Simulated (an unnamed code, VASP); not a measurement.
## Two plane-wave programs on Nb

```
Nb
1.0
    -1.36635    1.36635    2.45816
     1.36635   -1.36635    2.45816
     1.36635    1.36635   -2.45816
Nb
1
Direct
  0.00000 0.00000 0.00000
```

Alike in both runs: functional r2SCAN; k mesh 26 × 26 × 26; occupations gaussian, width 0.1 eV; no spin polarisation.

The unnamed code relaxed the structure, and its values are those at the end. VASP's run is a single point on that final structure, the one shown.

|  | VASP | unnamed code |
| --- | --- | --- |
| version | VASP 6.6.1 | unnamed code |
| potentials or method | VASP PAW PBE potentials, release 64 (Nb_sv) | scalar-relativistic, plane waves, PAW |
| plane-wave cutoff (eV) | 520 | 500 |
| valence electrons in the cell | 13 | 13 |

|  | VASP | unnamed code | unnamed code less VASP |
| --- | --- | --- | --- |
| gap on the k mesh at the Fermi level (eV) | none | none | - |
| pressure (GPa) | -0.2 | 0.0 | +0.20 |

VASP's potentials were made for PBE, not for r2SCAN. A gap of «none» marks a metal or a gap that the smearing closes.
